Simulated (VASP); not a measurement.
Input of a VASP 6.6.1 run:

INCAR

```
ALGO = Normal ; EDIFF = 1E-6
EDIFFG = -0.04 ; ENCUT = 600
GGA = PE ; IBRION = 2
ISIF = 3 ; ISMEAR = 0
LASPH = True ; LCHARG = False
LREAL = False ; LWAVE = False
NELM = 100 ; NSW = 90
PREC = Accurate ; SIGMA = 0.1
```

Contents of KPOINTS:

```
k-points
0
Gamma
  8 8 8
```

File POSCAR:

```
CrN2
1.0
   -1.3781039736      1.3781039736      3.3806613103
    1.3781039736     -1.3781039736      3.3806613103
    1.3781039736      1.3781039736     -3.3806613103
Cr N
1 2
Direct
    0.0000000000      0.0000000000      0.0000000000
    0.6650000000      0.6650000000      0.0000000000
    0.3350000000      0.3350000000      0.0000000000
```

Potentials or basis: VASP PAW PBE potentials, release 64 (Cr_pv, N).

The run is started by

```bash
$ cat potpaw_PBE.64/Cr_pv/POTCAR potpaw_PBE.64/N/POTCAR > POTCAR
$ mpirun -np 1 vasp_std > vasp.out
```

(1) What does it give for the space group after relaxing (to 0.05 Å)?

(2) Predict the relaxed volume.

Answers

(1) I4/mmm (No. 139).

(2) 10.27 Å³/atom.

Caveat: the k points lie up to 0.41 Å⁻¹ apart in the final cell; the volume moved by over 15 % at a fixed basis, so the end points are rough; the run has no spin polarisation.

Run time: the PBE cell relaxation behind this (3 atoms in its input) needed 18 min of wall time on one MPI rank of AMD EPYC 7R43 (Zen 3). The host was shared with other jobs.
